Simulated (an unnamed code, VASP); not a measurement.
## One calculation of LaGdO2, two programs

```
CELL_PARAMETERS angstrom
-2.65432 2.65432 2.84791
2.65432 -2.65432 2.84791
2.65432 2.65432 -2.84791
ATOMIC_POSITIONS crystal
La 0.00000 0.00000 0.00000
Gd 0.50000 0.50000 0.00000
O 0.50000 0.00000 0.50000
O 0.00000 0.50000 0.50000
```

Alike in both runs: task relaxation of cell and atoms; functional PBE; k mesh 4 × 4 × 4; occupations gaussian, width 0.1 eV; collinear spin.

```csv
,VASP,unnamed code
version,VASP 6.6.1,unnamed code
potentials or method,"VASP PAW PBE potentials, release 64 (La, Gd, O)","scalar-relativistic, plane waves, PAW"
plane-wave cutoff (eV),600,420
valence electrons in the cell,41,41
```

VASP gave:

```
gap on the k mesh at the Fermi level, each at its own relaxed structure (eV)  : none
net moment per atom (μB)                                                      : 1.83
size of the moment on the site where the two differ most (μB)                 : 0.07
relaxed volume (Å³/atom)                                                      : 21.89
relaxed length of the cell vector where the two differ most in proportion (Å) : 5.103
```

Question: Which values does the unnamed code return?

Answer: gap on the k mesh at the Fermi level, each at its own relaxed structure (eV): none; net moment per atom (μB): 1.81; size of the moment on the site where the two differ most (μB): 0.03; relaxed volume (Å³/atom): 23.81; relaxed length of the cell vector where the two differ most in proportion (Å): 5.357.

Site moments also hang on the region over which each program counts them. A gap of «none» marks a metal or a gap that the smearing closes. One of these differences is far larger than is usual between the two programs; its cause wasn't traced.

The k mesh is coarse, so the values compare programs but aren't converged. Neither program's run includes spin-orbit coupling.

How long it took:

|  | VASP | unnamed code |
| --- | --- | --- |
| wall time | not given | 48 s |
| run on | 1 core | 1 thread |
| processor | Intel Xeon 6975P-C (Granite Rapids) | Intel Xeon 6975P-C (Granite Rapids) |
| launch command | `mpirun -np 1 vasp_std > vasp.out` | `dft run input.yaml --threads 1 --pin off --max-ram 2560MiB --backend cpu --events-out ev --progress --plain --runs-dir out` |

Each time is that of a single run on a host shared with other jobs, which can slow it. The unnamed code's time covers its whole relaxation, of 15 steps. The unnamed code was a development build. These times show the scale of the cost.
